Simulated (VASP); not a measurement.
# GaAs (R3m) in VASP: a series of runs, part 2 of 2

VASP 6.6.1. Earlier steps stand in the parts before.

## 3. Single point, PBE (epitaxial 111 strain +1.0%)

INCAR reads:

```
PREC = Accurate
ENCUT = 510
EDIFF = 1E-6
ISMEAR = -1
SIGMA = 0.02
LREAL = False
LASPH = True
NELM = 120
ALGO = Normal
ISIF = 2
LWAVE = False
LCHARG = False
GGA = PE
NBANDS = 21
GGA_COMPAT = False
```

KPOINTS reads:

```
regular mesh
0
Gamma
  8 8 8
```

POSCAR reads:

```
GaAs
1.0
   -0.0270148127      2.8344011337      2.8344011337
    2.8344011337     -0.0270148127      2.8344011337
    2.8344011337      2.8344011337     -0.0270148127
Ga As
1 1
Direct
   -0.0006033459     -0.0006033459     -0.0006033459
    0.2506033459      0.2506033459      0.2506033459
```

Potentials or basis: VASP PAW PBE potentials, release 64 (Ga_d, As_d).

The run is started by

```
$ cat potpaw_PBE.64/Ga_d/POTCAR potpaw_PBE.64/As_d/POTCAR > POTCAR
$ mpirun -np 1 vasp_std > vasp.out
```

OUTCAR:

```text
PREC = Accurate
   ENCUT = 510
   EDIFF = 1E-6
   ISMEAR = -1
   LREAL = False
   LASPH = True
   NELM = 120
   ISIF = 2
   GGA = PE

 ion  position               nearest neighbor table
   1  0.999  0.999  0.999-   2 2.45   2 2.47   2 2.47   2 2.47
   2  0.251  0.251  0.251-   1 2.45   1 2.47   1 2.47   1 2.47

  LATTYP: Found a trigonal (rhomboedric) cell.
 ALAT       =     4.0085395562
 COS(alpha) =     0.4904466759

  Lattice vectors:

 A1 = (  -0.0270148127,   2.8344011337,   2.8344011337)
 A2 = (   2.8344011337,  -0.0270148127,   2.8344011337)
 A3 = (   2.8344011337,   2.8344011337,  -0.0270148127)

Analysis of symmetry for initial positions (statically):
=====================================================================
 Subroutine PRICEL returns:
 Original cell was already a primitive cell.

 Routine SETGRP: Setting up the symmetry group for a
 trigonal (rhombohedral) supercell.

 Subroutine GETGRP returns: Found  6 space group operations
 (whereof  6 operations were pure point group operations)
 out of a pool of 12 trial point group operations.

The static configuration has the point symmetry C_3v.

Analysis of symmetry for dynamics (positions and initial velocities):
=====================================================================
 Subroutine PRICEL returns:
 Original cell was already a primitive cell.

 Routine SETGRP: Setting up the symmetry group for a
 trigonal (rhombohedral) supercell.

 Subroutine GETGRP returns: Found  6 space group operations
 (whereof  6 operations were pure point group operations)
 out of a pool of 12 trial point group operations.

The dynamic configuration has the point symmetry C_3v.

 Subroutine INISYM returns: Found  6 space group operations
 (whereof  6 operations are pure point group operations),
 and found     1 'primitive' translations

----------------------------------------------------------------------------------------

                                     Primitive cell

[... 106 lines left out ...]
   EFERMI_NEDOS =   21; number of points for ismear=-14 and -15
   IALGO  =     38    algorithm
   IMIX   =      4    mixing-type and parameters
     AMIX     =   0.40;   BMIX     =  1.00
     AMIX_MAG =   1.60;   BMIX_MAG =  1.00
  volume/ion in A,a.u.               =      23.10       155.86
  Fermi-wavevector in a.u.,A,eV,Ry     =   1.385483  2.618184 26.117251  1.919564
  Thomas-Fermi vector in A             =   2.509889
   LORBIT       =      0    0 simple, 1 ext, 2 COOP (PROOUT), +10 PAW based schemes
   GGA     = PE    functional components
   LHFCALC =     F    Hartree Fock is set to
   AEXX    =    0.0000 exact exchange contribution
   IVDW    =     0    specifies the selected vdW correction
   LEPSILON=     F    determine dielectric tensor
   LRPA    =     F    only Hartree local field effects (RPA)
 non-spin polarized calculation
  energy-cutoff  :      510.00
  volume of cell :       46.19
 maximum number of plane-waves:      1241
 NGX is ok and might be reduce to    30
   NGX = 15   NGY = 15   NGZ = 15

 number of electron      27.9999996 magnetization

 Free energy of the ion-electron system (eV)
  ---------------------------------------------------
  ext. energy  EPLUGINS =         0.00000000
  ---------------------------------------------------
  free energy    TOTEN  =        -8.27531170 eV

  energy without entropy =       -8.27531076  energy(sigma->0) =       -8.27531123

 E-fermi :   3.1497     XC(G=0):  -9.8100

 val. band max:        3.0049344934   @ k =   0.0000   0.0000   0.0000
 cond. band min:       3.2941035948   @ k =   0.0000   0.0000   0.0000
 fundamental gap:      0.2891691014
 Fermi energy:         3.1497076326

 k-point     1 :       0.0000    0.0000    0.0000
  band No.  band energies     occupation
      1     -32.1614      2.00000
      2     -32.1614      2.00000
      3     -32.1592      2.00000
      4     -32.1509      2.00000
      5     -32.1509      2.00000
      6     -11.8194      2.00000
[... 565 lines left out ...]
     20      12.7349      0.00000
     21      14.0350      0.00000

 [... further k-points ...]

------------------------ aborting loop because EDIFF is reached ----------------------------------------

  FORCE on cell =-STRESS in cart. coord.  units (eV):
  Direction    XX          YY          ZZ          XY          YZ          ZX
  --------------------------------------------------------------------------------------
  -------------------------------------------------------------------------------------
  Total        0.4675022      0.4675022      0.4675022      0.1499209      0.1499209      0.1499209
  in kB       16.2149478     16.2149478     16.2149478      5.1998871      5.1998871      5.1998871
  external PRESSURE =      16.2149478 kB  Pullay stress =       0.0000000 kB

 VOLUME and BASIS-vectors are now :
 -----------------------------------------------------------------------------
  energy-cutoff  :      510.00
  volume of cell :       46.19
      direct lattice vectors                 reciprocal lattice vectors
    -0.027014813  2.834401134  2.834401134    -0.173901955  0.175575373  0.175575373
     2.834401134 -0.027014813  2.834401134     0.175575373 -0.173901955  0.175575373
     2.834401134  2.834401134 -0.027014813     0.175575373  0.175575373 -0.173901955

 POSITION                                       TOTAL-FORCE (eV/Angst)
 -----------------------------------------------------------------------------------
      5.63838      5.63838      5.63838        -0.007037     -0.007037     -0.007037
      1.41385      1.41385      1.41385         0.007037      0.007037      0.007037
 -----------------------------------------------------------------------------------
    total drift:                               -0.000414     -0.000414     -0.000414

  FREE ENERGIE OF THE ION-ELECTRON SYSTEM (eV)
  ---------------------------------------------------
  free  energy   TOTEN  =        -8.2753117039 eV

  energy  without entropy=       -8.2753107584  energy(sigma->0) =       -8.27531123
```

OSZICAR:

```text
N       E                     dE             d eps       ncg     rms          rms(c)
DAV:   1     0.177003737543E+03    0.17700E+03   -0.13474E+04  3388   0.542E+03
DAV:   2     0.182246605921E+02   -0.15878E+03   -0.15319E+03  2790   0.767E+02
DAV:   3    -0.730358994991E+01   -0.25528E+02   -0.25316E+02  3038   0.142E+02
DAV:   4    -0.841298401883E+01   -0.11094E+01   -0.11086E+01  3154   0.331E+01
DAV:   5    -0.843495253268E+01   -0.21969E-01   -0.21968E-01  3072   0.529E+00    0.323E+00
DAV:   6    -0.829425426788E+01    0.14070E+00   -0.25606E-01  3876   0.752E+00    0.191E+00
DAV:   7    -0.827369542522E+01    0.20559E-01   -0.81636E-02  3130   0.198E+00    0.610E-01
DAV:   8    -0.827477327820E+01   -0.10779E-02   -0.13976E-02  3480   0.176E+00    0.106E-01
DAV:   9    -0.827521530978E+01   -0.44203E-03   -0.15554E-03  3018   0.561E-01    0.507E-02
DAV:  10    -0.827526452914E+01   -0.49219E-04   -0.16782E-04  3284   0.135E-01    0.228E-02
DAV:  11    -0.827531139961E+01   -0.46870E-04   -0.72985E-05  3296   0.732E-02    0.562E-03
DAV:  12    -0.827531170390E+01   -0.30430E-06   -0.50697E-06  3284   0.287E-02
   1 F= -.82753117E+01 E0= -.82753112E+01  d E =-.945515E-06
```

stdout:

```text
POSCAR found type information on POSCAR GaAs
 POSCAR found :  2 types and       2 ions
 scaLAPACK will be used
 LDA part: xc-table for (Slater+PW92), standard interpolation
 POSCAR, INCAR and KPOINTS ok, starting setup
 FFT: planning ... GRIDC
 FFT: planning ... GRID_SOFT
 FFT: planning ... GRID
 WAVECAR not read
 entering main loop
```

It took 27 s on 1 thread of Intel Xeon 6975P-C (Granite Rapids), shared host; peak memory 0.2 GiB.

What came out:

| Item | Value |
| --- | --- |
| Free energy | -8.2753 eV |
| Pressure | 1.6 GPa |
| Largest force | 0.012 eV/Å |
| Band gap on the k mesh | 0.29 eV |

Forces on the atoms (eV/Å):
```
Ga  -0.007 -0.007 -0.007
As   0.007  0.007  0.007
```

Stress tensor (GPa, compression positive):
```
1.62 0.52 0.52
0.52 1.62 0.52
0.52 0.52 1.62
```

Caveat: the cell differs from its parent crystal (epitaxial 111 strain +1.0%); semilocal functionals underestimate gaps, and a narrow one can read as zero. A k mesh can miss the band edges.

## 4. Single point, PBE (epitaxial 111 strain +2.0%)

INCAR reads:

```
  PREC = Accurate
  ENCUT = 510
  EDIFF = 1E-6
  ISMEAR = -1
  SIGMA = 0.02
  LREAL = False
  LASPH = True
  NELM = 120
  ALGO = Normal
  ISIF = 2
  LWAVE = False
  LCHARG = False
  GGA = PE
  NBANDS = 21
  GGA_COMPAT = False
```

KPOINTS is that of step 3.

POSCAR reads:

```
GaAs
1.0
   -0.0530361955      2.8367106019      2.8367106019
    2.8367106019     -0.0530361955      2.8367106019
    2.8367106019      2.8367106019     -0.0530361955
Ga As
1 1
Direct
   -0.0011604771     -0.0011604771     -0.0011604771
    0.2511604771      0.2511604771      0.2511604771
```

The run is started by

```
$ cat potpaw_PBE.64/Ga_d/POTCAR potpaw_PBE.64/As_d/POTCAR > POTCAR
$ mpirun -np 1 vasp_std > vasp.out
```

It took 50 s on 1 thread of Intel Xeon Platinum 8375C at 2.90GHz (Ice Lake), shared host; peak memory 0.2 GiB.

The run converged. Its results:

| Quantity | Value |
| --- | --- |
| Free energy | -8.2753 eV |
| Pressure | 0.6 GPa |
| Largest force | 0.025 eV/Å |
| Band gap on the k mesh | 0.17 eV |

Forces in eV/Å, atoms in the order of the input:
```
Ga  -0.014 -0.014 -0.014
As   0.014  0.014  0.014
```

Stress tensor (GPa, compression positive):
```
0.61 0.97 0.97
0.97 0.61 0.97
0.97 0.97 0.61
```

Levels at points of the mesh, in eV from the valence-band top:
| k point | band 11 | band 12 | band 13 | band 14 | band 15 | band 16 | band 17 | band 18 |
| --- | --- | --- | --- | --- | --- | --- | --- | --- |
| (0.00, 0.00, 0.00) | -12.54 | -0.14 | -0.14 | 0.00 | 0.17 | 3.55 | 3.55 | 3.87 |
| (0.50, 0.00, 0.00) | -10.93 | -6.52 | -1.16 | -1.07 | 0.90 | 4.53 | 4.66 | 7.68 |
| (0.50, 0.50, 0.00) | -10.20 | -6.71 | -2.72 | -2.52 | 1.37 | 1.69 | 9.66 | 9.82 |
| (0.50, 0.50, 0.50) | -10.78 | -6.47 | -1.29 | -1.29 | 0.57 | 4.43 | 4.43 | 7.50 |

Caveat: the cell differs from its parent crystal (epitaxial 111 strain +2.0%); semilocal functionals underestimate gaps, and a narrow one can read as zero.

## 5. Summary

```csv
cell,gap on the mesh (eV),pressure (GPa),largest force (eV/Å)
"a = 4.004 Å, angles 58.1°, 2 atoms, epitaxial 111 strain -3.0%",0.62,6.6,0.03
"a = 4.009 Å, angles 60.6°, 2 atoms, epitaxial 111 strain +1.0%",0.29,1.6,0.01
"a = 4.012 Å, angles 61.2°, 2 atoms, epitaxial 111 strain +2.0%",0.17,0.6,0.03
```

Alike in all rows: task single point; level PBE; potentials or basis VASP PAW PBE potentials, release 64 (Ga_d, As_d); no spin polarisation; k mesh 8 × 8 × 8; cutoff (eV) 510; smearing fermi-dirac 0.02 eV.

Caveats: semilocal functionals underestimate gaps, and a narrow one can read as zero; the cell stands under pressure (at least some runs).

Absolute energies hang on the potentials; compare differences alone.
